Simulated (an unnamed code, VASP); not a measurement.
One calculation of RbAl2, two programs

```
Rb Al
1.0
    -4.05342    4.05342    3.18034
     4.05342   -4.05342    3.18034
     4.05342    4.05342   -3.18034
Rb Al
2 4
Cartesian
  0.0000 0.0000 1.5902
  0.0000 0.0000 4.7705
  0.9048 4.9582 0.0000
  3.1486 0.9048 0.0000
  3.1486 -0.9048 3.1803
  0.9048 3.1486 3.1803
```

Alike in both runs: functional PBE; k mesh 8 × 8 × 8; occupations gaussian, width 0.1 eV; no spin polarisation.

The unnamed code relaxed the structure, and its values are those at the end. VASP's run is a single point on that final structure, the one shown.

|  | VASP | unnamed code |
| --- | --- | --- |
| version | VASP 6.6.1 | unnamed code |
| potentials or method | VASP PAW PBE potentials, release 64 (Rb_sv, Al) | scalar-relativistic, plane waves, PAW |
| plane-wave cutoff (eV) | 520 | 420 |
| valence electrons in the cell | 30 | 30 |

|  | VASP | unnamed code | unnamed code less VASP |
| --- | --- | --- | --- |
| gap on the k mesh at the Fermi level (eV) | none | none | - |
| pressure (GPa) | 0.0 | 0.0 | -0.02 |

A gap of «none» marks a metal or a gap that the smearing closes. With one functional, cell and mesh, what is left measures potentials, basis and numerics.

Run times:

- unnamed code: 109 s of wall time on 1 thread of an Arm Neoverse V1, started by `dft run input.yaml --threads 1 --pin off --max-ram 2560MiB --backend cpu --events-out ev --progress --plain --runs-dir out`.

Each time is that of a single run on a shared host, so it is rough. The unnamed code's time covers its whole relaxation, of 7 steps. The unnamed code was a development build. These times show the scale of the cost.
